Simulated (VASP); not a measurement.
A run of VASP 6.6.1:

INCAR

```
SYSTEM = GaN
PREC = Accurate
ENCUT = 520
EDIFF = 1E-6
ISMEAR = 0
SIGMA = 0.05
LREAL = .False.
LASPH = .True.
NELM = 60
ALGO = Normal
ISIF = 2
LWAVE = .False.
LCHARG = .False.
GGA = PE
NBANDS = 16
```

Contents of KPOINTS:

```
regular mesh
0
Gamma
  12 12 12
  0 0 0
```

POSCAR

```
GaN
1.0
   -0.2400838958      2.1607550620      2.1607550620
    2.1607550620     -0.2400838958      2.1607550620
    2.1607550620      2.1607550620     -0.2400838958
Ga N
1 1
Direct
    0.0000000000      0.0000000000      0.0000000000
    0.7500000000      0.7500000000      0.7500000000
```

Potentials or basis: VASP PAW PBE potentials, release 64 (Ga_d, N).

Launch:

```sh
$ cat potpaw_PBE.64/Ga_d/POTCAR potpaw_PBE.64/N/POTCAR > POTCAR
$ mpirun -np 1 vasp_std > vasp.out
```

Hardware: 1 thread of Intel(R) Xeon(R) Platinum 8259CL CPU @ 2.50GHz (Skylake/Cascade Lake) (shared host).

**Question.** How long does it take, and how much memory?

**Answer.** Wall time 49 s on 1 thread of Intel(R) Xeon(R) Platinum 8259CL CPU @ 2.50GHz (Skylake/Cascade Lake), on a shared host, peak memory 0.19 GiB. Counts: scf iterations 13, k points 189.
